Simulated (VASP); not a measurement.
# Ge in VASP: single point with r2SCAN

Aim: the single point of Ge with r2SCAN.

Program: VASP 6.6.1. These are calculated values, not measurements. Logs are shortened: lines on timing, memory, paths and dates and some standing lists are left out, and cuts for length are marked.

**1. The cell of the first run**

The typed cell holds 2 atoms: a = 3.874 Å, b = 5.479 Å, c = 3.927 Å, α = 134.23°, β = 60.45°, γ = 90.00°.

**2. Single point, r2SCAN**

POSCAR reads:

```
Ge
1.0
    3.8738995418     -0.0000000037     -0.0001392912
   -0.0000000053      5.4785212670     -0.0002943835
    1.9368745143     -2.7393731049      2.0413615280
Ge
2
Direct
    0.0000311601      0.0037957579     -0.0000321311
    0.4999688399      0.7462042421      0.0000321311
```

INCAR.step1 reads:

```
PREC = Accurate
ENCUT = 550
ISMEAR = 0
SIGMA = 0.02
LREAL = F
LASPH = T
NELM = 120
NBANDS = 21
GGA = PE
ALGO = Normal
EDIFF = 1E-5
LWAVE = T
LCHARG = F
GGA_COMPAT = F
```

INCAR.step2 reads:

```
PREC = Accurate
ENCUT = 550
EDIFF = 1E-6
ISMEAR = 0
SIGMA = 0.02
LREAL = F
LASPH = T
NELM = 120
ALGO = Normal
ISIF = 2
LWAVE = F
LCHARG = F
METAGGA = R2SCAN
LMIXTAU = T
NBANDS = 21
ISTART = 1
GGA_COMPAT = F
```

KPOINTS reads:

```
Automatic mesh
0
Gamma
  9 7 16
```

Potentials or basis: VASP PAW PBE potentials, release 64 (Ge_d).

Command:

```sh
$ cat potpaw_PBE.64/Ge_d/POTCAR > POTCAR
$ cp INCAR.step1 INCAR
$ mpirun -np 1 vasp_std > vasp.out
$ cp INCAR.step2 INCAR
$ mpirun -np 1 vasp_std > vasp.out
```

OUTCAR:

```text
PREC = Accurate
   ENCUT = 550
   EDIFF = 1E-6
   ISMEAR = 0
   LREAL = F
   LASPH = T
   NELM = 120
   ISIF = 2
   METAGGA = R2SCAN
   ISTART = 1

 ion  position               nearest neighbor table
   1  0.000  0.004  1.000-   2 2.40   2 2.40   2 2.44   2 2.44
   2  0.500  0.746  0.000-   1 2.40   1 2.40   1 2.44   1 2.44

  LATTYP: Found a triclinic cell.
 ALAT       =     6.7408681680
 B/A-ratio  =     0.5746885190
 C/A-ratio  =     0.6056442391
 COS(alpha) =     0.0000728249
 COS(beta)  =     0.3029291225
 COS(gamma) =     0.8620548315

  Lattice vectors:

 A1 = (   5.8109245693,   2.7393730975,  -2.0416401104)
 A2 = (   3.8738995418,  -0.0000000037,  -0.0001392912)
 A3 = (   0.0001505185,   0.0002249391,  -4.0825679637)

Analysis of symmetry for initial positions (statically):
=====================================================================
 Subroutine PRICEL returns:
 Original cell was already a primitive cell.

 Routine SETGRP: Setting up the symmetry group for a
 triclinic supercell.

 Subroutine GETGRP returns: Found  2 space group operations
 (whereof  1 operations were pure point group operations)
 out of a pool of  2 trial point group operations.

The static configuration has the point symmetry C_1 .
 The point group associated with its full space group is S_2 .

Analysis of symmetry for dynamics (positions and initial velocities):
=====================================================================
 Subroutine PRICEL returns:
 Original cell was already a primitive cell.

 Routine SETGRP: Setting up the symmetry group for a
 triclinic supercell.

 Subroutine GETGRP returns: Found  2 space group operations
 (whereof  1 operations were pure point group operations)
 out of a pool of  2 trial point group operations.

The dynamic configuration has the point symmetry C_1 .
 The point group associated with its full space group is S_2 .

 Subroutine INISYM returns: Found  2 space group operations
 (whereof  1 operations are pure point group operations),
 and found     1 'primitive' translations

----------------------------------------------------------------------------------------

                                     Primitive cell

  volume of cell :      43.3227

  direct lattice vectors                    reciprocal lattice vectors
     3.873899542 -0.000000004 -0.000139291     0.258129018 -0.000013161 -0.244934355
    -0.000000005  5.478521267 -0.000294384     0.000008808  0.182544169  0.244953929
     1.936874514 -2.739373105  2.041361528     0.000017615  0.000026324  0.489887744

  length of vectors
     3.873899544  5.478521275  3.927187897     0.355841858  0.305491082  0.489887745

  position of ions in fractional coordinates (direct lattice)
     0.000031160  0.003795758  0.999967869
     0.499968840  0.746204242  0.000032131

  ion indices of the primitive-cell ions
   primitive index   ion index
                 1           1
                 2           2

----------------------------------------------------------------------------------------

 KPOINTS: Automatic mesh

Automatic generation of k-mesh.
 Grid dimensions read from file:
 generate k-points for:    9    7   16

 Generating k-lattice:

  Cartesian coordinates                     Fractional coordinates (reciprocal lattice)
     0.028681002 -0.000001462 -0.027214928     0.111111111  0.000000000  0.000000000
     0.000001258  0.026077738  0.034993418     0.000000000  0.142857143  0.000000000
     0.000001101  0.000001645  0.030617984     0.000000000  0.000000000  0.062500000

  Length of vectors
     0.039537984  0.043641583  0.030617984

  Shift w.r.t. Gamma in fractional coordinates (k-lattice)
     0.000000000  0.000000000  0.000000000

 Subroutine IBZKPT returns following result:
 ===========================================

 Found    505 irreducible k-points:

 Following reciprocal coordinates:
            Coordinates               Weight
  0.000000  0.000000  0.000000      1.000000
  0.111111  0.000000 -0.000000      2.000000
  0.222222  0.000000 -0.000000      2.000000
  0.333333  0.000000 -0.000000      2.000000
  0.444444  0.000000 -0.000000      2.000000
  0.000000  0.142857  0.000000      2.000000
[... 16 lines left out ...]
 -0.111111  0.285714  0.000000      2.000000
 -0.000000  0.428571  0.000000      2.000000
 [... further k-points ...]
   k-points           NKPTS =    505   k-points in BZ     NKDIM =    505   number of bands    NBANDS=     21
   number of dos      NEDOS =    301   number of ions     NIONS =      2
   total plane-waves  NPLWV =  37800
   dimension x,y,z NGX =    30 NGY =   42 NGZ =   30
   dimension x,y,z NGXF=    60 NGYF=   84 NGZF=   60
   ions per type =               2
   NGX,Y,Z   is equivalent  to a cutoff of  12.87, 12.74, 12.70 a.u.
   NGXF,Y,Z  is equivalent  to a cutoff of  25.75, 25.49, 25.40 a.u.
 SYSTEM =  unknown system
   PREC   = accura    normal or accurate (medium, high low for compatibility)
   ISTART =      1    job   : 0-new  1-cont  2-samecut
   ICHARG =      0    charge: 1-file 2-atom 10-const
   ISPIN  =      1    spin polarized calculation?
   LNONCOLLINEAR =      F non collinear calculations
   LSORBIT =      F    spin-orbit coupling
   LASPH  =      T    aspherical Exc in radial PAW
   ENCUT  =  550.0 eV  40.42 Ry    6.36 a.u.   7.41 10.48  7.51*2*pi/ulx,y,z
   NELM   =    120;   NELMIN=  2; NELMDL=  0     # of ELM steps
   EDIFF  = 0.1E-05   stopping-criterion for ELM
   LREAL  =      F    real-space projection
   EDIFFG = 0.1E-04   stopping-criterion for IOM
   NSW    =      0    number of steps for IOM
   IBRION =     -1    ionic relax: 0-MD 1-quasi-New 2-CG
   NFREE  =      0    steps in history (QN), initial steepest desc. (CG)
   ISIF   =      2    stress and relaxation
   ISYM   =      2    0-nonsym 1-usesym 2-fastsym
   POTIM  = 0.5000    time-step for ionic-motion
   TEBEG  =    0.0;   TEEND  =   0.0 temperature during run
   PSTRESS=    0.0 pullay stress
   NELECT =      28.0000    total number of electrons
   NUPDOWN=      -1.0000    fix difference up-down
   EMIN   =  10.00;   EMAX   =-10.00  energy-range for DOS
   EFERMI =   0.00;   METHOD = LEGACY
   ISMEAR =     0;   SIGMA  =   0.02  broadening in eV -4-tet -1-fermi 0-gaus
   EFERMI_NEDOS =   21; number of points for ismear=-14 and -15
   IALGO  =     38    algorithm
   IMIX   =      4    mixing-type and parameters
     AMIX     =   0.40;   BMIX     =  1.00
     AMIX_MAG =   1.60;   BMIX_MAG =  1.00
  volume/ion in A,a.u.               =      21.66       146.18
  Fermi-wavevector in a.u.,A,eV,Ry     =   1.415432  2.674779 27.258577  2.003449
  Thomas-Fermi vector in A             =   2.536871
   LORBIT       =      0    0 simple, 1 ext, 2 COOP (PROOUT), +10 PAW based schemes
   METAGGA = R2SCAN    functional components
   LHFCALC =     F    Hartree Fock is set to
   AEXX    =    0.0000 exact exchange contribution
   IVDW    =     0    specifies the selected vdW correction
   LEPSILON=     F    determine dielectric tensor
   LRPA    =     F    only Hartree local field effects (RPA)
 non-spin polarized calculation
 Gauss-broadening in eV      SIGMA  =   0.02
  energy-cutoff  :      550.00
  volume of cell :       43.32
 maximum number of plane-waves:      1296
 NGX is ok and might be reduce to    30

 number of electron      28.0000006 magnetization

 Free energy of the ion-electron system (eV)
  ---------------------------------------------------
  ext. energy  EPLUGINS =         0.00000000
  ---------------------------------------------------
  free energy    TOTEN  =       -27.68092240 eV

  energy without entropy =      -27.68092217  energy(sigma->0) =      -27.68092228

 E-fermi :   5.4780     XC(G=0): -11.0543

 val. band max:        5.4352185568   @ k =   0.0000   0.0000   0.0000
 cond. band min:       5.5236250458   @ k =   0.4444  -0.4286   0.4375
 fundamental gap:      0.0884064890
 Fermi energy:         5.4779800960

 k-point     1 :       0.0000    0.0000    0.0000
  band No.  band energies     occupation
      1     -20.3355      2.00000
      2     -20.3217      2.00000
      3     -20.2889      2.00000
      4     -20.2733      2.00000
      5     -20.2712      2.00000
      6     -20.0605      2.00000
[... 13 lines left out ...]
     20      15.0543      0.00000
     21      15.5436      0.00000

 k-point     2 :       0.1111    0.0000   -0.0000
  band No.  band energies     occupation
      1     -20.3387      2.00000
      2     -20.3269      2.00000
      3     -20.3034      2.00000
      4     -20.2634      2.00000
      5     -20.2459      2.00000
      6     -20.0744      2.00000
[... 13 lines left out ...]
     20      13.4960      0.00000
     21      15.6055      0.00000

 k-point     3 :       0.2222    0.0000   -0.0000
  band No.  band energies     occupation
      1     -20.3410      2.00000
      2     -20.3388      2.00000
      3     -20.3172      2.00000
      4     -20.2393      2.00000
      5     -20.2000      2.00000
      6     -20.1206      2.00000
[... 13 lines left out ...]
     20      15.6850      0.00000
     21      16.2709      0.00000

 k-point     4 :       0.3333    0.0000   -0.0000
  band No.  band energies     occupation
      1     -20.3502      2.00000
      2     -20.3463      2.00000
      3     -20.3118      2.00000
      4     -20.2027      2.00000
      5     -20.1784      2.00000
      6     -20.1464      2.00000
[... 13 lines left out ...]
     20      17.4372      0.00000
     21      18.0371      0.00000

 k-point     5 :       0.4444    0.0000   -0.0000
  band No.  band energies     occupation
      1     -20.3562      2.00000
      2     -20.3543      2.00000
      3     -20.2814      2.00000
      4     -20.2347      2.00000
      5     -20.1587      2.00000
      6     -20.1126      2.00000
[... 13 lines left out ...]
     20      18.3995      0.00000
     21      19.0770      0.00000
[... 382 lines left out ...]
     20      15.4848      0.00000
     21      19.7225      0.00000

 k-point    22 :      -0.2222    0.2857    0.0000
  band No.  band energies     occupation
      1     -20.3731      2.00000
      2     -20.3546      2.00000
      3     -20.2777      2.00000
      4     -20.2009      2.00000
      5     -20.1769      2.00000
      6     -20.1353      2.00000
[... 13 lines left out ...]
     20      17.0102      0.00000
     21      17.5963      0.00000

 k-point    23 :      -0.1111    0.2857    0.0000
  band No.  band energies     occupation
      1     -20.3624      2.00000
      2     -20.3473      2.00000
      3     -20.2927      2.00000
      4     -20.2308      2.00000
      5     -20.2101      2.00000
      6     -20.0935      2.00000
[... 13 lines left out ...]
     20      15.2672      0.00000
     21      16.7179      0.00000

 k-point    24 :      -0.0000    0.4286    0.0000
  band No.  band energies     occupation
      1     -20.3554      2.00000
      2     -20.3475      2.00000
      3     -20.2970      2.00000
      4     -20.2344      2.00000
      5     -20.2216      2.00000
      6     -20.0587      2.00000
[... 13 lines left out ...]
     20      16.4366      0.00000
     21      16.7885      0.00000

 [... further k-points ...]

------------------------ aborting loop because EDIFF is reached ----------------------------------------

  FORCE on cell =-STRESS in cart. coord.  units (eV):
  Direction    XX          YY          ZZ          XY          YZ          ZX
  --------------------------------------------------------------------------------------
  -------------------------------------------------------------------------------------
  Total        2.0543804      1.5533092      0.0473466     -0.0011261     -0.0003470      0.0001179
  in kB       75.9759815     57.4451509      1.7509914     -0.0416450     -0.0128346      0.0043614
  external PRESSURE =      45.0573746 kB  Pullay stress =       0.0000000 kB

 VOLUME and BASIS-vectors are now :
 -----------------------------------------------------------------------------
  energy-cutoff  :      550.00
  volume of cell :       43.32
      direct lattice vectors                 reciprocal lattice vectors
     3.873899542 -0.000000004 -0.000139291     0.258129018 -0.000013161 -0.244934355
    -0.000000005  5.478521267 -0.000294384     0.000008808  0.182544169  0.244953929
     1.936874514 -2.739373105  2.041361528     0.000017615  0.000026324  0.489887744

 POSITION                                       TOTAL-FORCE (eV/Angst)
 -----------------------------------------------------------------------------------
      1.93693     -2.71849      2.04129         0.000092      0.006552     -0.001776
      1.93689      4.08801     -0.00022        -0.000092     -0.006552      0.001776
 -----------------------------------------------------------------------------------
    total drift:                                0.000000     -0.000000      0.000000

  FREE ENERGIE OF THE ION-ELECTRON SYSTEM (eV)
  ---------------------------------------------------
  free  energy   TOTEN  =       -27.6809224037 eV

  energy  without entropy=      -27.6809221655  energy(sigma->0) =      -27.68092228
```

Run time: 34 min. Hardware: 1 thread of Intel Xeon 8259CL, shared host; peak memory 0.5 GiB.

Results:

* Free energy: -27.6809 eV
* Pressure: 4.5 GPa
* Largest force: 0.007 eV/Å
* Band gap on the k mesh: 0.09 eV (least direct gap 0.48 eV)

Forces in eV/Å, atoms in the order of the input:
```
Ge   0.000  0.007 -0.002
Ge   0.000 -0.007  0.002
```

Caveat: the stress differs along the axes, from 0 to 8 GPa; the PAW data sets were made with another functional, which shifts forces and pressure a little. A k mesh can miss the band edges.
